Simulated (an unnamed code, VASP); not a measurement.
**Two plane-wave programs on Te2Mo**

Contents of INCAR:

```
PREC = Accurate
ENCUT = 500
EDIFF = 1E-6
ISMEAR = 0
SIGMA = 0.01
LREAL = False
LASPH = True
NELM = 120
ALGO = Normal
ISIF = 2
LWAVE = False
LCHARG = False
GGA = PE
NBANDS = 35
GGA_COMPAT = False
```

KPOINTS

```
Automatic mesh
0
Gamma
  12 12 2
```

Contents of POSCAR:

```
Te2Mo
1.0
    3.5421276632      0.0000000000      0.0000000000
   -1.7710638316      3.0675725397      0.0000000000
    0.0000000000      0.0000000000     14.1766427112
Te Mo
4 2
Direct
    0.3333333333      0.6666666667      0.6234149307
    0.6666666667      0.3333333333      0.1234149307
    0.3333333333      0.6666666667      0.8765850693
    0.6666666667      0.3333333333      0.3765850693
    0.3333333333      0.6666666667      0.2500000000
    0.6666666667      0.3333333333      0.7500000000
```

Input for the unnamed code:

```yaml
crystal:
  lattice:
    - [3.5421276632, 0.0, 0.0]
    - [-1.7710638316, 3.0675725397, 0.0]
    - [0.0, 0.0, 14.1766427112]
  atoms:
    - { symbol: Te, position: [0.3333333333, 0.6666666667, 0.6234149307] }
    - { symbol: Te, position: [0.6666666667, 0.3333333333, 0.1234149307] }
    - { symbol: Te, position: [0.3333333333, 0.6666666667, 0.8765850693] }
    - { symbol: Te, position: [0.6666666667, 0.3333333333, 0.3765850693] }
    - { symbol: Mo, position: [0.3333333333, 0.6666666667, 0.25] }
    - { symbol: Mo, position: [0.6666666667, 0.3333333333, 0.75] }
kpoints:
  mp_grid: { grid: [12, 12, 2] }
  band_path:
    path:
      - [0.0, 0.0, 0.0]
      - [0.5, 0.0, 0.0]
      - [0.3333333333, 0.3333333333, 0.0]
      - [0.0, 0.0, 0.5]
      - [0.5, 0.0, 0.5]
      - [0.3333333333, 0.3333333333, 0.5]
      - [0.195312, 0.197917, 0.0]
    npoints: 1
hamiltonian:
  xc: pbe
scf:
  occupations: { method: fixed }
  n_extra_bands: 5
output:
  forces: true
  stress: true
  eigenvalues: true
```

Alike in both runs: task single point; functional PBE; k mesh 12 × 12 × 2; no spin polarisation.

|  | VASP | unnamed code |
| --- | --- | --- |
| version | VASP 6.6.1 | unnamed code |
| potentials or method | VASP PAW PBE potentials, release 64 (Te, Mo_sv) | plane waves, PAW |
| plane-wave cutoff (eV) | 500 | 420 |
| occupations | gaussian, width 0.01 eV | fixed |
| valence electrons in the cell | 52 | 92 |

```tsv
	VASP	unnamed code	unnamed code less VASP
gap on the k mesh at the Fermi level (eV)	0.82	0.82	+0.005
pressure (GPa)	1.9	1.9	+0.01
traceless stress, the component that is largest in VASP (GPa)	0.88	0.83	-0.057
rms of the force components (eV/Å)	0.100	0.094	-0.0069
```

Atom by atom the forces differ by 0.007 eV/Å (rms over components). VASP's potentials hold 52 valence electrons a cell and the unnamed code's 92, so a difference there can come from the potentials and not from the codes.

Neither program's run includes spin-orbit coupling.

Cost of the runs:

|  | unnamed code | VASP |
| --- | --- | --- |
| wall time | 24 s | not given |
| run on | 2 threads | 1 core |
| processor | Intel Xeon at 2.5 GHz (Skylake/Cascade Lake) | virtual AMD Turin |
| launch command | `dft run input.yaml --threads 2 --pin off --max-ram 3686MiB --backend cpu --events-out ev --progress --plain --runs-dir out` | `mpirun -np 1 vasp_std > vasp.out` |

Each time is that of a single run on a shared host, so it is rough. A time includes anything else that the run computed. The unnamed code was a development build.
